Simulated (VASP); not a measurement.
A run of VASP 6.6.1 is set up as follows.

POSCAR

```
RaS
1.0
    0.0000000000      3.6209405838      3.6209405838
    3.6209405838      0.0000000000      3.6209405838
    3.6209405838      3.6209405838      0.0000000000
Ra S
1 1
Direct
    0.0000000000      0.0000000000      0.0000000000
    0.2500000000      0.2500000000      0.2500000000
```

File INCAR.step1:

```
SYSTEM = RaS
PREC = Accurate
ENCUT = 520
ISMEAR = 0
SIGMA = 0.05
LREAL = .FALSE.
LASPH = .TRUE.
NELM = 100
NBANDS = 15
GGA = PE
ALGO = Normal
EDIFF = 1E-4
LWAVE = .TRUE.
LCHARG = .FALSE.
```

INCAR.step2

```
SYSTEM = RaS
PREC = Accurate
ENCUT = 520
EDIFF = 1E-6
ISMEAR = 0
SIGMA = 0.05
LREAL = .FALSE.
LASPH = .TRUE.
NELM = 100
ALGO = Normal
ISIF = 2
LWAVE = .FALSE.
LCHARG = .FALSE.
METAGGA = R2SCAN
LMIXTAU = .TRUE.
NBANDS = 15
ISTART = 1
```

Contents of KPOINTS:

```
Automatic mesh
0
G
  8 8 8
  0 0 0
```

Potentials or basis: VASP PAW PBE potentials, release 64 (Ra_sv, S).

The run is started by

```bash
$ cat potpaw_PBE.64/Ra_sv/POTCAR potpaw_PBE.64/S/POTCAR > POTCAR
$ cp INCAR.step1 INCAR
$ mpirun -np 1 vasp_std > vasp.out
$ cp INCAR.step2 INCAR
$ mpirun -np 1 vasp_std > vasp.out
```

Problem. What does it give for the band gap on the k mesh?

Solution. 2.48 eV (least direct gap 3.18 eV).

Problem. Estimate the pressure.

Solution. 0.0 GPa.

Caveat: the PAW data sets were made with another functional, which shifts forces and pressure a little; spin-orbit coupling is left out, which moves the levels of the heavy elements. A k mesh can miss the band edges.

Run time: the r2SCAN single point behind this (2 atoms in its input) took 2.9 min on one MPI rank of Intel Xeon Platinum 8488C (Sapphire Rapids). The host was shared with other jobs.
